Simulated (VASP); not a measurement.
# HfN (R3m) in VASP: notebook

Runs on HfN. Level: LDA. Tasks: single point.

Program: VASP 6.6.1. These are calculated values, not measurements. Logs are shortened: lines on timing, memory, paths and dates and some standing lists are left out, and cuts for length are marked.

## (1) The cell of the first run

It takes space group R3m (No. 160, trigonal). Conventional cell: a = 3.472 Å, b = 3.472 Å, c = 8.504 Å, α = 90.00°, β = 90.00°, γ = 120.00°. Within 2.7 Å of Hf (site symmetry 3m) lie 4 N at 2.05 to 2.43 Å. Within 2.7 Å of N (site symmetry 3m) lie 4 Hf at 2.05 to 2.43 Å.

## (2) Single point, LDA

The input, INCAR:

```
SYSTEM = HfN
  ALGO = Normal
  EDIFF = 1E-6
  ENCUT = 520
  ISIF = 2
  ISMEAR = 0
  LASPH = .True.
  LCHARG = .True.
  LELF = .True.
  LREAL = .False.
  LVHAR = .True.
  LWAVE = .False.
  NBANDS = 14
  NELM = 60
  PREC = Accurate
  SIGMA = 0.15
```

The input, KPOINTS:

```
k-points
0
Gamma
  16 16 16
  0 0 0
```

The input, POSCAR:

```
HfN
1.0
    0.0000000000      2.4548220000      2.4548220000
    2.4548220000      0.0000000000      2.4548220000
    2.4548220000      2.4548220000      0.0000000000
Hf N
1 1
Direct
    0.0000000000      0.0000000000      0.0000000000
    0.8558356252      0.7147214583      0.7147214583
```

Potentials or basis: VASP PAW LDA potentials, release 64 (Hf_pv, N).

Command:

```
$ cat potpaw_LDA.64/Hf_pv/POTCAR potpaw_LDA.64/N/POTCAR > POTCAR
$ mpirun -np 1 vasp_std > vasp.out
```

OUTCAR:

```text
SYSTEM = HfN
   EDIFF = 1E-6
   ENCUT = 520
   ISIF = 2
   ISMEAR = 0
   LASPH = .True.
   LREAL = .False.
   NELM = 60
   PREC = Accurate

 ion  position               nearest neighbor table
   1  0.000  0.000  0.000-   2 2.05   2 2.05   2 2.05   2 2.43
   2  0.856  0.715  0.715-   1 2.05   1 2.05   1 2.05   1 2.43

  LATTYP: Found a face centered cubic cell.
 ALAT       =     4.9096440000

  Lattice vectors:

 A1 = (   0.0000000000,   2.4548220000,   2.4548220000)
 A2 = (   2.4548220000,   0.0000000000,   2.4548220000)
 A3 = (   2.4548220000,   2.4548220000,   0.0000000000)

Analysis of symmetry for initial positions (statically):
=====================================================================
 Subroutine PRICEL returns:
 Original cell was already a primitive cell.

 Routine SETGRP: Setting up the symmetry group for a
 face centered cubic supercell.

 Subroutine GETGRP returns: Found  6 space group operations
 (whereof  6 operations were pure point group operations)
 out of a pool of 48 trial point group operations.

The static configuration has the point symmetry C_3v.

Analysis of symmetry for dynamics (positions and initial velocities):
=====================================================================
 Subroutine PRICEL returns:
 Original cell was already a primitive cell.

 Routine SETGRP: Setting up the symmetry group for a
 face centered cubic supercell.

 Subroutine GETGRP returns: Found  6 space group operations
 (whereof  6 operations were pure point group operations)
 out of a pool of 48 trial point group operations.

The dynamic configuration has the point symmetry C_3v.

 Subroutine INISYM returns: Found  6 space group operations
 (whereof  6 operations are pure point group operations),
 and found     1 'primitive' translations

----------------------------------------------------------------------------------------

                                     Primitive cell

  volume of cell :      29.5863

  direct lattice vectors                    reciprocal lattice vectors
     0.000000000  2.454822000  2.454822000    -0.203680756  0.203680756  0.203680756
     2.454822000  0.000000000  2.454822000     0.203680756 -0.203680756  0.203680756
     2.454822000  2.454822000  0.000000000     0.203680756  0.203680756 -0.203680756

  length of vectors
     3.471642566  3.471642566  3.471642566     0.352785417  0.352785417  0.352785417

[... 84 lines left out ...]
   IBRION =     -1    ionic relax: 0-MD 1-quasi-New 2-CG
   NFREE  =      0    steps in history (QN), initial steepest desc. (CG)
   ISIF   =      2    stress and relaxation
   ISYM   =      2    0-nonsym 1-usesym 2-fastsym
   POTIM  = 0.5000    time-step for ionic-motion
   TEBEG  =    0.0;   TEEND  =   0.0 temperature during run
   PSTRESS=    0.0 pullay stress
   NELECT =      15.0000    total number of electrons
   NUPDOWN=      -1.0000    fix difference up-down
   EMIN   =  10.00;   EMAX   =-10.00  energy-range for DOS
   EFERMI =   0.00;   METHOD = LEGACY
   ISMEAR =     0;   SIGMA  =   0.15  broadening in eV -4-tet -1-fermi 0-gaus
   EFERMI_NEDOS =   21; number of points for ismear=-14 and -15
   IALGO  =     38    algorithm
   IMIX   =      4    mixing-type and parameters
     AMIX     =   0.40;   BMIX     =  1.00
     AMIX_MAG =   1.60;   BMIX_MAG =  1.00
  volume/ion in A,a.u.               =      14.79        99.83
  Fermi-wavevector in a.u.,A,eV,Ry     =   1.305395  2.466839 23.185087  1.704056
  Thomas-Fermi vector in A             =   2.436267
   LORBIT       =      0    0 simple, 1 ext, 2 COOP (PROOUT), +10 PAW based schemes
   GGA     = CA    functional components
   LHFCALC =     F    Hartree Fock is set to
   AEXX    =    0.0000 exact exchange contribution
   IVDW    =     0    specifies the selected vdW correction
   LEPSILON=     F    determine dielectric tensor
   LRPA    =     F    only Hartree local field effects (RPA)
 non-spin polarized calculation
 Gauss-broadening in eV      SIGMA  =   0.15
  energy-cutoff  :      520.00
  volume of cell :       29.59
 maximum number of plane-waves:       821
 NGX is ok and might be reduce to    28

 number of electron      15.0000001 magnetization

 Free energy of the ion-electron system (eV)
  ---------------------------------------------------
  ext. energy  EPLUGINS =         0.00000000
  ---------------------------------------------------
  free energy    TOTEN  =       -22.65335557 eV

  energy without entropy =      -22.64172105  energy(sigma->0) =      -22.64753831

 E-fermi :   5.4141     XC(G=0): -11.4945

 val. band max:        5.4019759835   @ k =   0.4375   0.3125   0.0000
 cond. band min:       5.4283989094   @ k =  -0.4375   0.3750   0.1250
 fundamental gap:      0.0264229259
 Fermi energy:         5.4140809151

 k-point     1 :       0.0000    0.0000    0.0000
  band No.  band energies     occupation
      1     -25.3546      2.00000
      2     -25.3546      2.00000
      3     -25.3277      2.00000
      4     -10.3636      2.00000
      5      -0.1125      2.00000
      6      -0.1125      2.00000
      7       0.9154      2.00000
      8       4.6861      2.00000
      9       7.6070      0.00000
     10       7.6070      0.00000
     11      10.3188      0.00000
     12      13.5434      0.00000
     13      13.5434      0.00000
     14      17.0302      0.00000
[... 377 lines left out ...]
      1     -25.5034      2.00000
      2     -25.3845      2.00000
      3     -25.3424      2.00000
      4      -9.9365      2.00000
      5      -0.5234      2.00000
      6       0.3349      2.00000
      7       0.9664      2.00000
      8       5.4334      0.85572
      9       7.3841      0.00000
     10       7.4039      0.00000
     11      11.3866      0.00000
     12      12.4361      0.00000
     13      13.1106      0.00000
     14      15.6917      0.00000

 [... further k-points ...]
[... 5 lines left out ...]
  --------------------------------------------------------------------------------------
  -------------------------------------------------------------------------------------
  Total       -0.6511118     -0.6511118     -0.6511118      0.9871401     -0.9871401      0.9871401
  in kB      -35.2594980    -35.2594980    -35.2594980     53.4563573    -53.4563573     53.4563573
  external PRESSURE =     -35.2594980 kB  Pullay stress =       0.0000000 kB

 VOLUME and BASIS-vectors are now :
 -----------------------------------------------------------------------------
  energy-cutoff  :      520.00
  volume of cell :       29.59
      direct lattice vectors                 reciprocal lattice vectors
     0.000000000  2.454822000  2.454822000    -0.203680756  0.203680756  0.203680756
     2.454822000  0.000000000  2.454822000     0.203680756 -0.203680756  0.203680756
     2.454822000  2.454822000  0.000000000     0.203680756  0.203680756 -0.203680756

 POSITION                                       TOTAL-FORCE (eV/Angst)
 -----------------------------------------------------------------------------------
      0.00000      0.00000      0.00000        -1.129438      1.129438      1.129438
      3.50903      3.85544      3.85544         1.129438     -1.129438     -1.129438
 -----------------------------------------------------------------------------------
    total drift:                                0.000010     -0.000010     -0.000010

  FREE ENERGIE OF THE ION-ELECTRON SYSTEM (eV)
  ---------------------------------------------------
  free  energy   TOTEN  =       -22.6533555659 eV

  energy  without entropy=      -22.6417210484  energy(sigma->0) =      -22.64753831
```

OSZICAR:

```text
N       E                     dE             d eps       ncg     rms          rms(c)
DAV:   1     0.399595321060E+02    0.39960E+02   -0.76978E+03 11684   0.973E+02
DAV:   2    -0.241411038654E+02   -0.64101E+02   -0.59961E+02 15816   0.225E+02
DAV:   3    -0.264479902657E+02   -0.23069E+01   -0.22963E+01 13512   0.351E+01
DAV:   4    -0.264602424056E+02   -0.12252E-01   -0.12248E-01 13890   0.308E+00
DAV:   5    -0.264603735199E+02   -0.13111E-03   -0.13111E-03 13720   0.281E-01    0.571E+01
DAV:   6    -0.228927087508E+02    0.35677E+01   -0.13902E+01 11796   0.258E+01    0.419E+01
DAV:   7    -0.226980364225E+02    0.19467E+00   -0.81936E-01 12162   0.689E+00    0.262E+01
DAV:   8    -0.226602492224E+02    0.37787E-01   -0.12446E-01 14160   0.308E+00    0.654E+00
DAV:   9    -0.226535278293E+02    0.67214E-02   -0.17112E-02 12780   0.101E+00    0.157E+00
DAV:  10    -0.226533888288E+02    0.13900E-03   -0.10441E-03 15084   0.282E-01    0.236E-01
DAV:  11    -0.226533560085E+02    0.32820E-04   -0.10664E-04 13044   0.910E-02    0.348E-02
DAV:  12    -0.226533556601E+02    0.34841E-06   -0.10578E-05 15732   0.252E-02    0.261E-02
DAV:  13    -0.226533555659E+02    0.94113E-07   -0.31460E-07  7770   0.516E-03
   1 F= -.22653356E+02 E0= -.22647538E+02  d E =-.116345E-01
```

stdout:

```text
POSCAR found type information on POSCAR HfN
 POSCAR found :  2 types and       2 ions
 scaLAPACK will be used
 LDA part: xc-table for (Slater(with rela. corr.)+CA(PZ))
 , standard interpolation
 POSCAR, INCAR and KPOINTS ok, starting setup
 FFT: planning ... GRIDC
 FFT: planning ... GRID_SOFT
 FFT: planning ... GRID
 WAVECAR not read
 entering main loop
```

It took 2.4 min on 1 thread of Intel Xeon Platinum 8259CL at 2.50GHz (Skylake/Cascade Lake), shared host; peak memory 0.29 GiB.

What came out:

```yaml
Free_energy: -22.6534 eV
Pressure: -3.5 GPa
Largest_force: 1.956 eV/Å
Band_gap_on_the_k_mesh: zero (an odd number of electrons rules out a gap without spin polarisation)
```

Forces on the atoms (eV/Å):
```
Hf  -1.129  1.129  1.129
N    1.129 -1.129 -1.129
```

Caveat: the cell differs from its parent crystal (all N atoms moved -0.300 Å, as atom 2 towards its neighbour atom 1 (Hf) at 2.126 Å); the cell stands under tension; spin-orbit coupling is left out, which moves the levels of the heavy elements; an odd number of electrons without spin polarisation forces a metal; a magnetic or distorted state may lie lower.

## (3) Single point, LDA

The input, INCAR:

```
SYSTEM = HfN
ALGO = Normal
EDIFF = 1E-7
ENCUT = 520
ISIF = 2
ISMEAR = 0
LASPH = .TRUE.
LCHARG = .TRUE.
LELF = .TRUE.
LREAL = .FALSE.
LVHAR = .TRUE.
LWAVE = .FALSE.
NBANDS = 14
NELM = 80
PREC = Accurate
SIGMA = 0.15
```

The input, KPOINTS:

```
k-points
0
G
  16 16 16
  0 0 0
```

POSCAR, as its differences from that of step 2:

```diff
@@ -9,2 +9,2 @@
     0.0000000000      0.0000000000      0.0000000000
-    0.8558356252      0.7147214583      0.7147214583
+    0.6706232811      0.7764589063      0.7764589063
```

Potentials or basis: VASP PAW LDA potentials, release 64 (Hf_pv, N).

Command:

```
$ cat potpaw_LDA.64/Hf_pv/POTCAR potpaw_LDA.64/N/POTCAR > POTCAR
$ mpirun -np 1 vasp_std > vasp.out
```

Run time: 2.5 min. Hardware: 1 thread of Intel Xeon Platinum 8259CL at 2.50GHz (Skylake/Cascade Lake), shared host; peak memory 0.29 GiB.

The run converged. Its results:

```yaml
Free_energy: -22.6479 eV
Pressure: -3.4 GPa
Largest_force: 3.792 eV/Å
Band_gap_on_the_k_mesh: zero (an odd number of electrons rules out a gap without spin polarisation)
```

Forces in eV/Å, atoms in the order of the input:
```
Hf   2.190 -2.190 -2.190
N   -2.190  2.190  2.190
```

Stress tensor (GPa, compression positive):
```
 -3.41 -10.04 -10.04
-10.04  -3.41  10.04
-10.04  10.04  -3.41
```

Levels at points of the mesh, in eV from the Fermi level:
```tsv
k point	band 3	band 4	band 5	band 6	band 7	band 8	band 9	band 10	band 11	band 12
(0.00, 0.00, 0.00)	-30.81	-15.83	-5.60	-5.24	-5.24	-0.62	2.12	2.12	6.14	6.14
(0.50, 0.00, 0.00)	-30.88	-14.28	-5.45	-4.23	-4.23	0.04	2.66	2.66	3.96	3.96
(0.00, 0.50, 0.00)	-30.86	-14.77	-5.64	-5.23	-4.67	1.73	2.28	3.44	4.22	5.87
(0.50, 0.50, 0.00)	-30.97	-14.25	-6.83	-3.75	-3.30	-1.15	2.51	3.91	4.47	4.99
```

Caveat: the cell differs from its parent crystal (all N atoms moved +0.225 Å, as atom 2 towards its neighbour atom 1 (Hf) at 2.126 Å); the cell stands under tension; spin-orbit coupling is left out, which moves the levels of the heavy elements; an odd number of electrons without spin polarisation forces a metal; a magnetic or distorted state may lie lower.

The gap in the log of VASP goes by the Fermi energy; the results here count the filled bands.